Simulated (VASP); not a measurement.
Here is a VASP 6.6.1 calculation.

INCAR

```
  ALGO = Fast
  EDIFF = 1E-6
  ENCUT = 520
  GGA = PE
  ISIF = 2
  ISMEAR = 0
  LASPH = True
  LCHARG = False
  LREAL = False
  LWAVE = False
  NBANDS = 44
  NELM = 60
  PREC = Accurate
  SIGMA = 0.1
```

KPOINTS

```
k-points
0
Gamma
  8 8 8
```

The input POSCAR:

```
CsGa2
1.0
    0.0000000000      4.4729844814      4.4729844814
    4.4729844814      0.0000000000      4.4729844814
    4.4729844814      4.4729844814      0.0000000000
Cs Ga
2 4
Direct
    0.0000000000      0.0000000000      0.0000000000
    0.2500000000      0.2500000000      0.2500000000
    0.6250000000      0.6250000000      0.6250000000
    0.1250000000      0.6250000000      0.6250000000
    0.6250000000      0.6250000000      0.1250000000
    0.6250000000      0.1250000000      0.6250000000
```

Potentials or basis: VASP PAW PBE potentials, release 64 (Cs_sv, Ga_d).

Launch:

```bash
$ cat potpaw_PBE.64/Cs_sv/POTCAR potpaw_PBE.64/Ga_d/POTCAR > POTCAR
$ mpirun -np 1 vasp_std > vasp.out
```

**Question.** What does it give for the pressure?

**Answer.** 0.1 GPa.

**Question.** Predict the band gap on the k mesh.

**Answer.** Zero (bands 35 and 36 overlap by 1.85 eV).

Caveat: spin-orbit coupling is left out, which moves the levels of the heavy elements.

Cost: the PBE single point behind this (6 atoms in its input) took 5.5 min of wall time on one MPI rank of virtual AMD Turin. The host was shared with other jobs.
